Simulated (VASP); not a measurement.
# C (Fd-3m) in VASP: notebook, part 2 of 3

VASP 6.6.1. The steps go on from the part before.

## (3) Relaxation of cell and atoms, PBE+D3(BJ), target pressure 2.4 GPa, at which the enthalpy is minimised

This run uses another cell than the first one, of 5.58 Å³/atom.

INCAR

```
  ALGO = Normal
  EDIFF = 1E-7
  EDIFFG = -0.004
  ENCUT = 600
  GGA = PE
  GGA_COMPAT = False
  IBRION = 2
  ISIF = 3
  ISMEAR = 0
  IVDW = 12
  LASPH = True
  LCHARG = False
  LREAL = False
  LWAVE = False
  NELM = 120
  NELMIN = 4
  NSW = 70
  PREC = Accurate
  PSTRESS = 24.0
  SIGMA = 0.02
```

KPOINTS

```
k-points
0
Gamma
  18 18 18
```

POSCAR

```
C
1.0
    0.0000000000      1.7731621341      1.7731621341
    1.7731621341      0.0000000000      1.7731621341
    1.7731621341      1.7731621341      0.0000000000
C
2
Direct
    0.0000000000      0.0000000000      0.0000000000
    0.2500000000      0.2500000000      0.2500000000
```

Potentials or basis: VASP PAW PBE potentials, release 64 (C).

Started as:

```sh
cat potpaw_PBE.64/C/POTCAR > POTCAR
mpirun -np 1 vasp_std > vasp.out
```

OUTCAR:

```text
EDIFF = 1E-7
   EDIFFG = -0.004
   ENCUT = 600
   GGA = PE
   IBRION = 2
   ISIF = 3
   ISMEAR = 0
   IVDW = 12
   LASPH = True
   LREAL = False
   NELM = 120
   NELMIN = 4
   NSW = 70
   PREC = Accurate
   PSTRESS = 24.0
 IVDW          = 12

 ion  position               nearest neighbor table
   1  0.000  0.000  0.000-   2 1.54   2 1.54   2 1.54   2 1.54
   2  0.250  0.250  0.250-   1 1.54   1 1.54   1 1.54   1 1.54

  LATTYP: Found a face centered cubic cell.
 ALAT       =     3.5463242682

  Lattice vectors:

 A1 = (   0.0000000000,   1.7731621341,   1.7731621341)
 A2 = (   1.7731621341,   0.0000000000,   1.7731621341)
 A3 = (   1.7731621341,   1.7731621341,   0.0000000000)

Analysis of symmetry for initial positions (statically):
=====================================================================
 Subroutine PRICEL returns:
 Original cell was already a primitive cell.

 Routine SETGRP: Setting up the symmetry group for a
 face centered cubic supercell.

 Subroutine GETGRP returns: Found 48 space group operations
 (whereof 24 operations were pure point group operations)
 out of a pool of 48 trial point group operations.

The static configuration has the point symmetry T_d .
 The point group associated with its full space group is O_h .

[... 153 lines left out ...]

 number of electron       7.9999999 magnetization

 Free energy of the ion-electron system (eV)
  ---------------------------------------------------
  ext. energy  EPLUGINS =         0.00000000
  ---------------------------------------------------
  free energy    TOTEN  =       -18.18234608 eV

  energy without entropy =      -18.18234608  energy(sigma->0) =      -18.18234608

------------------------ aborting loop because EDIFF is reached ----------------------------------------

 Edisp (eV)   -0.38922

 E8    (eV) :    -0.1120
[... 33 lines left out ...]
--------------------------------------- Ionic step        2  -------------------------------------------

 number of electron       7.9999999 magnetization

 E-fermi :   9.9487     XC(G=0): -13.2953

 val. band max:        9.8573729003   @ k =   0.0000   0.0000   0.0000
 cond. band min:      14.0250436553   @ k =   0.3889   0.3889   0.0000
 fundamental gap:      4.1676707550
 Fermi energy:         9.9486551133

 k-point     1 :       0.0000    0.0000    0.0000
  band No.  band energies     occupation
      1     -11.7388      2.00000
      2       9.8574      2.00000
      3       9.8574      2.00000
      4       9.8574      2.00000
      5      15.4721      0.00000
      6      15.4721      0.00000
      7      15.4721      0.00000
      8      23.3928      0.00000
[... 294 lines left out ...]
--------------------------------------- Ionic step        3  -------------------------------------------

 number of electron       7.9999999 magnetization

 Free energy of the ion-electron system (eV)
  ---------------------------------------------------
  ext. energy  EPLUGINS =         0.00000000
  ---------------------------------------------------
  free energy    TOTEN  =       -18.18457531 eV

  energy without entropy =      -18.18457531  energy(sigma->0) =      -18.18457531

 E-fermi :  10.0300     XC(G=0): -13.3190

 val. band max:        9.9259355843   @ k =   0.0000   0.0000   0.0000
 cond. band min:      14.1038340266   @ k =   0.3889   0.3889   0.0000
 fundamental gap:      4.1778984423
 Fermi energy:        10.0299637619

 k-point     1 :       0.0000    0.0000    0.0000
  band No.  band energies     occupation
      1     -11.7339      2.00000
      2       9.9259      2.00000
      3       9.9259      2.00000
      4       9.9259      2.00000
      5      15.5536      0.00000
      6      15.5536      0.00000
      7      15.5536      0.00000
      8      23.5700      0.00000
[... 290 lines left out ...]
  energy  without entropy=      -18.5723885560  energy(sigma->0) =      -18.57238856

  enthalpy is  TOTEN    =       -18.4047563310 eV   P V=        0.1676322250

 reached required accuracy - stopping structural energy minimisation
```

OSZICAR:

```text
N       E                     dE             d eps       ncg     rms          rms(c)
DAV:   1     0.277863511869E+01    0.27786E+01   -0.55999E+03  3184   0.112E+03
[... 18 lines left out ...]
DAV:   6    -0.181868338147E+02    0.16546E-07   -0.11624E-09  1560   0.394E-04
   2 F= -.18404410E+02 E0= -.18404410E+02  d E =0.136916E-03
       N       E                     dE             d eps       ncg     rms          rms(c)
DAV:   1    -0.181846729232E+02    0.21609E-02   -0.68192E-03  3720   0.864E-01    0.750E-02
DAV:   2    -0.181846024676E+02    0.70456E-04   -0.57380E-05  3440   0.752E-02    0.389E-02
DAV:   3    -0.181845752526E+02    0.27215E-04   -0.58001E-05  3392   0.608E-02    0.613E-03
DAV:   4    -0.181845753059E+02   -0.53366E-07   -0.11345E-07  3152   0.473E-03
   3 F= -.18404756E+02 E0= -.18404756E+02  d E =-.209200E-03
```

CONTCAR:

```text
C
   1.00000000000000
    -0.0000000000000000    1.7753157997696105    1.7753157997696105
     1.7753157997696105   -0.0000000000000000    1.7753157997696105
     1.7753157997696105    1.7753157997696105   -0.0000000000000000
  C
     2
Direct
     0.0000000000000000    0.0000000000000000    0.0000000000000000
     0.2500000000000000    0.2500000000000000    0.2500000000000000

  0.00000000E+00  0.00000000E+00  0.00000000E+00
  0.00000000E+00  0.00000000E+00  0.00000000E+00
```

Wall time 44 s (1 thread of Intel Xeon 8481C, shared host); peak memory 0.14 GiB.

Results:

```
Free energy                                                : -18.5724 eV
Relaxed volume                                             : 5.60 Å³/atom
Relaxed cell                                               : a = 2.511 Å, b = 2.511 Å, c = 2.511 Å, α = 60.00°, β = 60.00°, γ = 60.00°
Space group after relaxing (to 0.1 Å)                      : Fd-3m (No. 227)
Energy change on relaxing (the run minimises the enthalpy) : -0.4 meV/atom
Ionic steps                                                : 3
Pressure after relaxing                                    : 2.4 GPa
Band gap on the k mesh                                     : 4.18 eV (least direct gap 5.63 eV)
Dispersion energy per atom                                 : -0.194 eV
```

Step by step:
| step | energy change (eV) | largest force (eV/Å) | pressure (GPa) | volume (Å³) |
| --- | --- | --- | --- | --- |
| 1 | 0.0000 | 0.0000 | 4.06 | 11.15 |
| 2 | -0.0013 | 0.0000 | 0.31 | 11.24 |
| 3 | -0.0008 | 0.0000 | 2.41 | 11.19 |

Final structure:
```xyz
2
Lattice="0.0000 1.7753 1.7753 1.7753 0.0000 1.7753 1.7753 1.7753 0.0000" Properties=species:S:1:pos:R:3 pbc="T T T"
C     0.0000    0.0000    0.0000
C     0.8877    0.8877    0.8877
```

Levels at points of the mesh, in eV from the valence-band top:
| k point | band 2 | band 3 | band 4 | band 5 | band 6 | band 7 |
| --- | --- | --- | --- | --- | --- | --- |
| (0.00, 0.00, 0.00) | 0.00 | 0.00 | 0.00 | 5.63 | 5.63 | 5.63 |
| (0.50, 0.00, 0.00) | -13.52 | -2.83 | -2.83 | 8.52 | 8.52 | 9.03 |
| (0.50, 0.50, 0.00) | -12.86 | -6.38 | -6.38 | 4.79 | 4.79 | 17.01 |

Caveat: the cell is relaxed towards a set pressure, so the run minimises the enthalpy, not the energy. Zero-point motion and thermal expansion aren't in these numbers.

## (4) Single point, PBE+D3(BJ)

This run uses another cell than the first one, of 5.53 Å³/atom.

INCAR

```
  ALGO = Normal
  EDIFF = 1E-6
  ENCUT = 600
  GGA = PE
  GGA_COMPAT = False
  ISIF = 2
  ISMEAR = 0
  IVDW = 12
  LASPH = True
  LCHARG = False
  LREAL = False
  LWAVE = False
  NBANDS = 11
  NELM = 120
  PREC = Accurate
  SIGMA = 0.02
```

KPOINTS is that of step 3.

POSCAR

```
C
1.0
    0.0000000000      1.7680804303      1.7680804303
    1.7680804303      0.0000000000      1.7680804303
    1.7680804303      1.7680804303      0.0000000000
C
2
Direct
    0.0000000000      0.0000000000      0.0000000000
    0.2500000000      0.2500000000      0.2500000000
```

Started as:

```sh
cat potpaw_PBE.64/C/POTCAR > POTCAR
mpirun -np 1 vasp_std > vasp.out
```

Run time: 28 s. Hardware: 1 thread of Intel Xeon 8481C, shared host; peak memory 0.15 GiB.

It converged, with:

```
Free energy                : -18.5675 eV
Pressure                   : 8.1 GPa
Band gap on the k mesh     : 4.20 eV (least direct gap 5.66 eV)
Dispersion energy per atom : -0.196 eV
```

Levels at points of the mesh, in eV from the valence-band top:
```tsv
k point	band 1	band 2	band 3	band 4	band 5	band 6	band 7	band 8	band 9
(0.00, 0.00, 0.00)	-21.83	0.00	0.00	0.00	5.66	5.66	5.66	13.93	19.63
(0.50, 0.00, 0.00)	-15.90	-13.66	-2.87	-2.87	8.57	8.57	9.20	15.93	22.26
(0.50, 0.50, 0.00)	-12.95	-12.95	-6.46	-6.46	4.81	4.81	17.20	17.20	23.71
```

Caveat: the cell stands under pressure. A k mesh can miss the band edges.

## (5) Single point, PBE+D3(BJ)

This run uses another cell than the first one, of 5.58 Å³/atom.

INCAR

```
SYSTEM = C
PREC     = Accurate       ! precision mode
ENCUT    = 600            ! plane-wave cutoff, eV
EDIFF    = 1E-6           ! SCF threshold, eV
ISMEAR   = 0              ! smearing method
SIGMA    = 0.02           ! smearing width, eV
LREAL    = .False.        ! projectors in reciprocal space
LASPH    = .True.         ! aspherical terms in the spheres
NELM     = 120            ! most SCF steps
ALGO     = Normal         ! electronic algorithm
ISIF     = 2              ! what is computed and relaxed
LWAVE    = .False.        ! write WAVECAR
LCHARG   = .True.         ! write CHGCAR
GGA      = PE             ! functional
IVDW     = 12             ! dispersion correction
LELF     = .True.         ! ELF
LVHAR    = .True.       
NBANDS   = 11             ! bands
GGA_COMPAT= .False.
```

KPOINTS

```
regular mesh
0
Gamma
  18 18 18
  0 0 0
```

POSCAR

```
C
1.0
    0.0000000000      1.7731621341      1.7731621341
    1.7731621341      0.0000000000      1.7731621341
    1.7731621341      1.7731621341      0.0000000000
C
2
Direct
    0.0000000000      0.0000000000      0.0000000000
    0.2500000000      0.2500000000      0.2500000000
```

Potentials or basis: VASP PAW PBE potentials, release 64 (C).

Started as:

```sh
cat potpaw_PBE.64/C/POTCAR > POTCAR
mpirun -np 1 vasp_std > vasp.out
```

OUTCAR:

```text
SYSTEM = C
   PREC = Accurate
   ENCUT = 600
   EDIFF = 1E-6
   ISMEAR = 0
   LREAL = .False.
   LASPH = .True.
   NELM = 120
   ISIF = 2
   GGA = PE
   IVDW = 12
 IVDW          = 12

 ion  position               nearest neighbor table
   1  0.000  0.000  0.000-   2 1.54   2 1.54   2 1.54   2 1.54
   2  0.250  0.250  0.250-   1 1.54   1 1.54   1 1.54   1 1.54

  LATTYP: Found a face centered cubic cell.
 ALAT       =     3.5463242682

  Lattice vectors:

 A1 = (   0.0000000000,   1.7731621341,   1.7731621341)
 A2 = (   1.7731621341,   0.0000000000,   1.7731621341)
 A3 = (   1.7731621341,   1.7731621341,   0.0000000000)

Analysis of symmetry for initial positions (statically):
=====================================================================
 Subroutine PRICEL returns:
 Original cell was already a primitive cell.

 Routine SETGRP: Setting up the symmetry group for a
 face centered cubic supercell.

 Subroutine GETGRP returns: Found 48 space group operations
 (whereof 24 operations were pure point group operations)
 out of a pool of 48 trial point group operations.

The static configuration has the point symmetry T_d .
 The point group associated with its full space group is O_h .

Analysis of symmetry for dynamics (positions and initial velocities):
=====================================================================
 Subroutine PRICEL returns:
 Original cell was already a primitive cell.

 Routine SETGRP: Setting up the symmetry group for a
 face centered cubic supercell.

 Subroutine GETGRP returns: Found 48 space group operations
 (whereof 24 operations were pure point group operations)
 out of a pool of 48 trial point group operations.

The dynamic configuration has the point symmetry T_d .
 The point group associated with its full space group is O_h .

 Subroutine INISYM returns: Found 48 space group operations
 (whereof 24 operations are pure point group operations),
 and found     1 'primitive' translations

----------------------------------------------------------------------------------------

                                     Primitive cell

  volume of cell :      11.1500

  direct lattice vectors                    reciprocal lattice vectors
     0.000000000  1.773162134  1.773162134    -0.281982110  0.281982110  0.281982110
     1.773162134  0.000000000  1.773162134     0.281982110 -0.281982110  0.281982110
     1.773162134  1.773162134  0.000000000     0.281982110  0.281982110 -0.281982110

  length of vectors
     2.507629938  2.507629938  2.507629938     0.488407341  0.488407341  0.488407341

  position of ions in fractional coordinates (direct lattice)
     0.000000000  0.000000000  0.000000000
     0.250000000  0.250000000  0.250000000

  ion indices of the primitive-cell ions
   primitive index   ion index
                 1           1
                 2           2

----------------------------------------------------------------------------------------

 KPOINTS: regular mesh

Automatic generation of k-mesh.
 Grid dimensions read from file:
 generate k-points for:   18   18   18

 Generating k-lattice:

[... 21 lines left out ...]
  0.166667  0.000000  0.000000      8.000000
  0.222222  0.000000  0.000000      8.000000
  0.277778  0.000000  0.000000      8.000000
[... 16 lines left out ...]
 -0.277778  0.055556  0.000000     24.000000
 -0.222222  0.055556  0.000000     24.000000
 [... further k-points ...]
   k-points           NKPTS =    195   k-points in BZ     NKDIM =    195   number of bands    NBANDS=     11
   number of dos      NEDOS =    301   number of ions     NIONS =      2
   total plane-waves  NPLWV =   8000
   dimension x,y,z NGX =    20 NGY =   20 NGZ =   20
   dimension x,y,z NGXF=    40 NGYF=   40 NGZF=   40
   ions per type =               2
   NGX,Y,Z   is equivalent  to a cutoff of  13.26, 13.26, 13.26 a.u.
   NGXF,Y,Z  is equivalent  to a cutoff of  26.52, 26.52, 26.52 a.u.
 SYSTEM =  C
   PREC   = accura    normal or accurate (medium, high low for compatibility)
   ISTART =      0    job   : 0-new  1-cont  2-samecut
   ICHARG =      2    charge: 1-file 2-atom 10-const
   ISPIN  =      1    spin polarized calculation?
   LNONCOLLINEAR =      F non collinear calculations
   LSORBIT =      F    spin-orbit coupling
   LASPH  =      T    aspherical Exc in radial PAW
   ENCUT  =  600.0 eV  44.10 Ry    6.64 a.u.   5.01  5.01  5.01*2*pi/ulx,y,z
   NELM   =    120;   NELMIN=  2; NELMDL= -5     # of ELM steps
   EDIFF  = 0.1E-05   stopping-criterion for ELM
   LREAL  =      F    real-space projection
   EDIFFG = 0.1E-04   stopping-criterion for IOM
   NSW    =      0    number of steps for IOM
   IBRION =     -1    ionic relax: 0-MD 1-quasi-New 2-CG
   NFREE  =      0    steps in history (QN), initial steepest desc. (CG)
   ISIF   =      2    stress and relaxation
   ISYM   =      2    0-nonsym 1-usesym 2-fastsym
   POTIM  = 0.5000    time-step for ionic-motion
   TEBEG  =    0.0;   TEEND  =   0.0 temperature during run
   PSTRESS=    0.0 pullay stress
   NELECT =       8.0000    total number of electrons
   NUPDOWN=      -1.0000    fix difference up-down
   EMIN   =  10.00;   EMAX   =-10.00  energy-range for DOS
   EFERMI =   0.00;   METHOD = LEGACY
   ISMEAR =     0;   SIGMA  =   0.02  broadening in eV -4-tet -1-fermi 0-gaus
   EFERMI_NEDOS =   21; number of points for ismear=-14 and -15
   IALGO  =     38    algorithm
   IMIX   =      4    mixing-type and parameters
     AMIX     =   0.40;   BMIX     =  1.00
     AMIX_MAG =   1.60;   BMIX_MAG =  1.00
  volume/ion in A,a.u.               =       5.58        37.62
  Fermi-wavevector in a.u.,A,eV,Ry     =   1.465592  2.769567 29.224763  2.147960
  Thomas-Fermi vector in A             =   2.581430
   LORBIT       =      0    0 simple, 1 ext, 2 COOP (PROOUT), +10 PAW based schemes
   GGA     = PE    functional components
   LHFCALC =     F    Hartree Fock is set to
   AEXX    =    0.0000 exact exchange contribution
   IVDW    =    12    specifies the selected vdW correction
   LEPSILON=     F    determine dielectric tensor
   LRPA    =     F    only Hartree local field effects (RPA)
 non-spin polarized calculation
 Gauss-broadening in eV      SIGMA  =   0.02
  energy-cutoff  :      600.00
  volume of cell :       11.15
 maximum number of plane-waves:       388
   NGX =  9   NGY =  9   NGZ =  9

 number of electron       7.9999999 magnetization

 Free energy of the ion-electron system (eV)
  ---------------------------------------------------
  ext. energy  EPLUGINS =         0.00000000
  ---------------------------------------------------
  free energy    TOTEN  =       -18.18234613 eV

  energy without entropy =      -18.18234613  energy(sigma->0) =      -18.18234613

 E-fermi :  10.1845     XC(G=0): -13.3374

 val. band max:        9.9792325621   @ k =   0.0000   0.0000   0.0000
 cond. band min:      14.1649495228   @ k =   0.3889   0.3889   0.0000
 fundamental gap:      4.1857169607
 Fermi energy:        10.1844991650

 k-point     1 :       0.0000    0.0000    0.0000
  band No.  band energies     occupation
      1     -11.7301      2.00000
      2       9.9792      2.00000
      3       9.9792      2.00000
      4       9.9792      2.00000
      5      15.6169      0.00000
      6      15.6169      0.00000
      7      15.6169      0.00000
      8      23.7075      0.00000
      9      29.4961      0.00000
     10      36.7053      0.00000
     11      36.7053      0.00000
[... 309 lines left out ...]
 k-point    24 :      -0.2222    0.0556    0.0000
  band No.  band energies     occupation
      1     -10.0435      2.00000
      2       3.6619      2.00000
      3       7.4851      2.00000
      4       8.6084      2.00000
      5      17.4429      0.00000
      6      18.2851      0.00000
      7      18.4339      0.00000
      8      24.6144      0.00000
      9      30.9918      0.00000
     10      31.3592      0.00000
     11      33.3844      0.00000

 [... further k-points ...]

------------------------ aborting loop because EDIFF is reached ----------------------------------------

 Edisp (eV)   -0.38922

 E8    (eV) :    -0.1120

  FORCE on cell =-STRESS in cart. coord.  units (eV):
  Direction    XX          YY          ZZ          XY          YZ          ZX
  --------------------------------------------------------------------------------------
  -------------------------------------------------------------------------------------
  Total       0.28237     0.28237     0.28237     0.00000     0.00000     0.00000
  in kB      40.57467    40.57467    40.57467     0.00000     0.00000     0.00000
  external pressure =       40.57 kB  Pullay stress =        0.00 kB

 VOLUME and BASIS-vectors are now :
 -----------------------------------------------------------------------------
  energy-cutoff  :      600.00
  volume of cell :       11.15
      direct lattice vectors                 reciprocal lattice vectors
     0.000000000  1.773162134  1.773162134    -0.281982110  0.281982110  0.281982110
     1.773162134  0.000000000  1.773162134     0.281982110 -0.281982110  0.281982110
     1.773162134  1.773162134  0.000000000     0.281982110  0.281982110 -0.281982110

 POSITION                                       TOTAL-FORCE (eV/Angst)
 -----------------------------------------------------------------------------------
      0.00000      0.00000      0.00000         0.000000      0.000000      0.000000
      0.88658      0.88658      0.88658        -0.000000     -0.000000     -0.000000
 -----------------------------------------------------------------------------------
    total drift:                                0.000000      0.000000      0.000000

  FREE ENERGIE OF THE ION-ELECTRON SYSTEM (eV)
  ---------------------------------------------------
  free  energy   TOTEN  =       -18.5715700705 eV

  energy  without entropy=      -18.5715700705  energy(sigma->0) =      -18.57157007
```

It took 22 s on 1 thread of Intel Xeon 8481C, shared host; peak memory 0.15 GiB.

Results:

| Item | Value |
| --- | --- |
| Free energy | -18.5716 eV |
| Pressure | 4.1 GPa |
| Band gap on the k mesh | 4.19 eV (least direct gap 5.64 eV) |
| Dispersion energy per atom | -0.195 eV |

Caveat: the cell stands under pressure.

(Continued in part 3 of 3.)
